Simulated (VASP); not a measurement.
# Pb (Fm-3m) in VASP: relaxation of cell and atoms with PBE+D3(BJ)

Aim: the relaxation of cell and atoms of Pb with PBE+D3(BJ).

Program: VASP 6.6.1. These are calculated values, not measurements. Logs are shortened: lines on timing, memory, paths and dates and some standing lists are left out, and cuts for length are marked.

## Step 1: The cell of the first run

It takes space group Fm-3m (No. 225, cubic). The conventional cell has a = 4.950 Å, b = 4.950 Å, c = 4.950 Å, α = 90.00°, β = 90.00°, γ = 90.00°. Pb (site symmetry m-3m) has 12 Pb at 3.50 Å within 4.6 Å.

## Step 2: Relaxation of cell and atoms, PBE+D3(BJ)

Input file INCAR:

```
SYSTEM = Pb
  ALGO = Normal
  EDIFF = 1E-7
  EDIFFG = -0.002
  ENCUT = 500
  GGA = PE
  GGA_COMPAT = .False.
  IBRION = 2
  ISIF = 3
  ISMEAR = 0
  IVDW = 12
  LASPH = .True.
  LCHARG = .False.
  LREAL = .False.
  LWAVE = .False.
  NELM = 120
  NELMIN = 4
  NSW = 100
  PREC = Accurate
  SIGMA = 0.1
```

Input file KPOINTS:

```
k-points
0
Gamma
  14 14 14
  0 0 0
```

Input file POSCAR:

```
Pb
1.0
    0.0000000000      2.4750200000      2.4750200000
    2.4750200000      0.0000000000      2.4750200000
    2.4750200000      2.4750200000      0.0000000000
Pb
1
Direct
    0.0000000000      0.0000000000      0.0000000000
```

Potentials or basis: VASP PAW PBE potentials, release 64 (Pb_d).

On the command line:

```bash
$ cat potpaw_PBE.64/Pb_d/POTCAR > POTCAR
$ mpirun -np 1 vasp_std > vasp.out
```

OUTCAR:

```text
SYSTEM = Pb
   EDIFF = 1E-7
   EDIFFG = -0.002
   ENCUT = 500
   GGA = PE
   IBRION = 2
   ISIF = 3
   ISMEAR = 0
   IVDW = 12
   LASPH = .True.
   LREAL = .False.
   NELM = 120
   NELMIN = 4
   NSW = 100
   PREC = Accurate
 IVDW          = 12

 ion  position               nearest neighbor table
   1  0.000  0.000  0.000-

  LATTYP: Found a face centered cubic cell.
 ALAT       =     4.9500400000

  Lattice vectors:

 A1 = (   0.0000000000,   2.4750200000,   2.4750200000)
 A2 = (   2.4750200000,   0.0000000000,   2.4750200000)
 A3 = (   2.4750200000,   2.4750200000,   0.0000000000)

Analysis of symmetry for initial positions (statically):
=====================================================================
 Subroutine PRICEL returns:
 Original cell was already a primitive cell.

 Routine SETGRP: Setting up the symmetry group for a
 face centered cubic supercell.

 Subroutine GETGRP returns: Found 48 space group operations
 (whereof 48 operations were pure point group operations)
 out of a pool of 48 trial point group operations.

The static configuration has the point symmetry O_h .

Analysis of symmetry for dynamics (positions and initial velocities):
=====================================================================
 Subroutine PRICEL returns:
 Original cell was already a primitive cell.

 Routine SETGRP: Setting up the symmetry group for a
 face centered cubic supercell.

 Subroutine GETGRP returns: Found 48 space group operations
 (whereof 48 operations were pure point group operations)
 out of a pool of 48 trial point group operations.

The dynamic configuration has the point symmetry O_h .

 Subroutine INISYM returns: Found 48 space group operations
 (whereof 48 operations are pure point group operations),
 and found     1 'primitive' translations

----------------------------------------------------------------------------------------

                                     Primitive cell

  volume of cell :      30.3226

  direct lattice vectors                    reciprocal lattice vectors
     0.000000000  2.475020000  2.475020000    -0.202018570  0.202018570  0.202018570
     2.475020000  0.000000000  2.475020000     0.202018570 -0.202018570  0.202018570
     2.475020000  2.475020000  0.000000000     0.202018570  0.202018570 -0.202018570

  length of vectors
     3.500206851  3.500206851  3.500206851     0.349906427  0.349906427  0.349906427

  position of ions in fractional coordinates (direct lattice)
     0.000000000  0.000000000  0.000000000

  ion indices of the primitive-cell ions
   primitive index   ion index
                 1           1

----------------------------------------------------------------------------------------
[... 69 lines left out ...]
   NELM   =    120;   NELMIN=  4; NELMDL= -5     # of ELM steps
   EDIFF  = 0.1E-06   stopping-criterion for ELM
   LREAL  =      F    real-space projection
   EDIFFG = -.2E-02   stopping-criterion for IOM
   NSW    =    100    number of steps for IOM
   IBRION =      2    ionic relax: 0-MD 1-quasi-New 2-CG
   NFREE  =      1    steps in history (QN), initial steepest desc. (CG)
   ISIF   =      3    stress and relaxation
   ISYM   =      2    0-nonsym 1-usesym 2-fastsym
   POTIM  = 0.5000    time-step for ionic-motion
   TEBEG  =    0.0;   TEEND  =   0.0 temperature during run
   PSTRESS=    0.0 pullay stress
   NELECT =      14.0000    total number of electrons
   NUPDOWN=      -1.0000    fix difference up-down
   EMIN   =  10.00;   EMAX   =-10.00  energy-range for DOS
   EFERMI =   0.00;   METHOD = LEGACY
   ISMEAR =     0;   SIGMA  =   0.10  broadening in eV -4-tet -1-fermi 0-gaus
   EFERMI_NEDOS =   21; number of points for ismear=-14 and -15
   IALGO  =     38    algorithm
   IMIX   =      4    mixing-type and parameters
     AMIX     =   0.40;   BMIX     =  1.00
     AMIX_MAG =   1.60;   BMIX_MAG =  1.00
  volume/ion in A,a.u.               =      30.32       204.63
  Fermi-wavevector in a.u.,A,eV,Ry     =   1.265306  2.391081 21.782907  1.600999
  Thomas-Fermi vector in A             =   2.398566
   LORBIT       =      0    0 simple, 1 ext, 2 COOP (PROOUT), +10 PAW based schemes
   GGA     = PE    functional components
   LHFCALC =     F    Hartree Fock is set to
   AEXX    =    0.0000 exact exchange contribution
   IVDW    =    12    specifies the selected vdW correction
   LEPSILON=     F    determine dielectric tensor
   LRPA    =     F    only Hartree local field effects (RPA)
 conjugate gradient relaxation of ions
 non-spin polarized calculation
 Gauss-broadening in eV      SIGMA  =   0.10
  energy-cutoff  :      500.00
  volume of cell :       30.32
 maximum number of plane-waves:       785
 NGX is ok and might be reduce to    28

--------------------------------------- Ionic step        1  -------------------------------------------

 number of electron      13.9999999 magnetization

 Free energy of the ion-electron system (eV)
  ---------------------------------------------------
  ext. energy  EPLUGINS =         0.00000000
  ---------------------------------------------------
  free energy    TOTEN  =        -3.55642899 eV

  energy without entropy =       -3.55429018  energy(sigma->0) =       -3.55535958

------------------------ aborting loop because EDIFF is reached ----------------------------------------

 Edisp (eV)   -0.40966

 E8    (eV) :    -0.2076
[... 69 lines left out ...]
--------------------------------------- Ionic step        3  -------------------------------------------

 number of electron      13.9999999 magnetization

 Free energy of the ion-electron system (eV)
  ---------------------------------------------------
  ext. energy  EPLUGINS =         0.00000000
  ---------------------------------------------------
  free energy    TOTEN  =        -3.55819306 eV

  energy without entropy =       -3.55603358  energy(sigma->0) =       -3.55711332

 E-fermi :   7.2731     XC(G=0): -10.1653

 val. band max:        7.1323942481   @ k =   0.3571   0.1429   0.0714
 cond. band min:       7.2760694656   @ k =   0.3571   0.2143   0.0000
 fundamental gap:      0.1436752175
 Fermi energy:         7.2730641917

 k-point     1 :       0.0000    0.0000    0.0000
  band No.  band energies     occupation
      1      -9.8324      2.00000
      2      -9.8324      2.00000
      3      -9.8324      2.00000
      4      -9.6941      2.00000
      5      -9.6941      2.00000
      6      -4.4901      2.00000
      7      14.6228      0.00000
      8      14.6228      0.00000
      9      14.6228      0.00000
     10      16.9971      0.00000
     11      18.5243      0.00000
[... 309 lines left out ...]
 k-point    24 :       0.2857    0.1429    0.0000
  band No.  band energies     occupation
      1      -9.8728      2.00000
      2      -9.7753      2.00000
      3      -9.7475      2.00000
      4      -9.7060      2.00000
      5      -9.6258      2.00000
      6      -3.0639      2.00000
      7       8.4723      0.00000
      8      11.9487      0.00000
      9      12.1902      0.00000
     10      15.6591      0.00000
     11      17.2513      0.00000

 [... further k-points ...]

------------------------ aborting loop because EDIFF is reached ----------------------------------------

 Edisp (eV)   -0.40797

 E8    (eV) :    -0.2068
[... 24 lines left out ...]
  FREE ENERGIE OF THE ION-ELECTRON SYSTEM (eV)
  ---------------------------------------------------
  free  energy   TOTEN  =        -3.9661606819 eV

  energy  without entropy=       -3.9640012050  energy(sigma->0) =       -3.96508094

 reached required accuracy - stopping structural energy minimisation
```

OSZICAR:

```text
N       E                     dE             d eps       ncg     rms          rms(c)
DAV:   1     0.101100329111E+03    0.10110E+03   -0.72419E+03  2313   0.145E+03
DAV:   2     0.979483728208E+00   -0.10012E+03   -0.98310E+02  2351   0.321E+02
DAV:   3    -0.346036211345E+01   -0.44398E+01   -0.44171E+01  2734   0.788E+01
[... 19 lines left out ...]
DAV:   2    -0.355821374131E+01    0.16154E-03   -0.31526E-04  2639   0.391E-01    0.248E-02
DAV:   3    -0.355819130429E+01    0.22437E-04   -0.92007E-05  2925   0.202E-01    0.197E-03
DAV:   4    -0.355819203271E+01   -0.72842E-06   -0.10291E-06  2381   0.117E-02    0.113E-03
DAV:   5    -0.355819311368E+01   -0.10810E-05   -0.58331E-07  2342   0.679E-03    0.605E-04
DAV:   6    -0.355819305779E+01    0.55888E-07   -0.28890E-08  1303   0.349E-03
   3 F= -.39661607E+01 E0= -.39650809E+01  d E =-.707191E-04
```

CONTCAR:

```text
Pb
   1.00000000000000
     0.0000000000000000    2.4783798860797077    2.4783798860797077
     2.4783798860797077    0.0000000000000000    2.4783798860797077
     2.4783798860797077    2.4783798860797077    0.0000000000000000
  Pb
     1
Direct
     0.0000000000000000    0.0000000000000000    0.0000000000000000

  0.00000000E+00  0.00000000E+00  0.00000000E+00
```

Run time: 80 s. Hardware: 1 thread of Intel Xeon 8481C, shared host; peak memory 0.19 GiB.

What came out:

* Free energy: -3.9662 eV
* Relaxed volume: 30.45 Å³/atom
* Relaxed cell: a = 3.505 Å, b = 3.505 Å, c = 3.505 Å, α = 60.00°, β = 60.00°, γ = 60.00°
* Space group after relaxing (to 0.1 Å): Fm-3m (No. 225)
* Energy gained by relaxing: 0.1 meV/atom
* Ionic steps: 3
* Pressure after relaxing: 0.0 GPa
* Band gap on the k mesh: zero (bands 7 and 8 overlap by 8.94 eV)
* Dispersion energy per atom: -0.408 eV

Final structure:
```
Pb
1.0
     0.00000    2.47838    2.47838
     2.47838    0.00000    2.47838
     2.47838    2.47838    0.00000
Pb
1
Direct
  0.00000 0.00000 0.00000
```

Caveat: spin-orbit coupling is left out, which moves the levels of the heavy elements. Zero-point motion and thermal expansion aren't in these numbers.

The gap in the log of VASP goes by the Fermi energy; the results here count the filled bands.